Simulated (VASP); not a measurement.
Write the native input for VASP 6.6.1 that does the following.

| Property | Result |
| --- | --- |
| Task | single point |
| Functional | PBE |
| Potentials or basis | VASP PAW PBE potentials, release 64 (Mn_pv, S) |
| Cutoff | 500 eV |
| k mesh | 6 × 6 × 6 |
| Occupations | gaussian, width 0.05 eV |
| Spin | collinear spin, ferromagnetic start |
| Starting moments | [1.04, -0.02] μB |
| Hubbard terms | Mn d U = 7.0 eV |
| Dipole correction | no |
| Further INCAR settings | ALGO = Normal; EDIFF = 1e-06; NBANDS = 20 |

The structure of MnS lies in POSCAR:

```
MnS
1.0
    3.5687095200      0.0000000000      0.0000000000
   -1.7843547600      3.0905931100      0.0000000000
    0.0000000000      0.0000000000      3.4828836900
Mn S
1 1
Direct
    0.0000000000      0.0000000000      0.0000000000
    0.6666666667      0.3333333333      0.5000000000
```

These files were run (other wordings do the same):

INCAR

```
SYSTEM = MnS
  PREC = Accurate
  ENCUT = 500
  EDIFF = 1E-6
  ISMEAR = 0
  SIGMA = 0.05
  LREAL = .False.
  LASPH = .True.
  NELM = 200
  ALGO = Normal
  ISIF = 2
  LWAVE = .False.
  LCHARG = .True.
  ISPIN = 2
  MAGMOM = 1.04 -0.02
  LORBIT = 11
  LMAXMIX = 4
  LDAU = .True.
  LDAUTYPE = 2
  LDAUL = 2 -1
  LDAUU = 7 0
  LDAUJ = 0 0
  LDAUPRINT = 1
  GGA = PE
  LELF = .True.
  LVHAR = .True.
  NBANDS = 20
  GGA_COMPAT = .False.
```

KPOINTS

```
Automatic mesh
0
Gamma
  6 6 6
  0 0 0
```

Potentials or basis: VASP PAW PBE potentials, release 64 (Mn_pv, S).

Run with:

```console
$ cat potpaw_PBE.64/Mn_pv/POTCAR potpaw_PBE.64/S/POTCAR > POTCAR
$ mpirun -np 1 vasp_std > vasp.out
```

Results of the run:

```yaml
Pressure: 0.6 GPa
Band_gap_on_the_k_mesh: 0.41 eV (least direct gap 0.69 eV)
Net_moment: 5.00 μB per cell
Site_moments: Mn +4.69; S +0.04 μB
Valence_electrons_inside_the_program's_atomic_spheres: Mn 11.22; S 3.76
```

Caveat: the stress differs along the axes, from -6 to 4 GPa; a cell with one magnetic atom can't hold antiferromagnetic order, which such compounds often take.

Wall time 100 s on 1 thread of Intel Xeon 8259CL (shared host), peak memory 0.19 GiB.
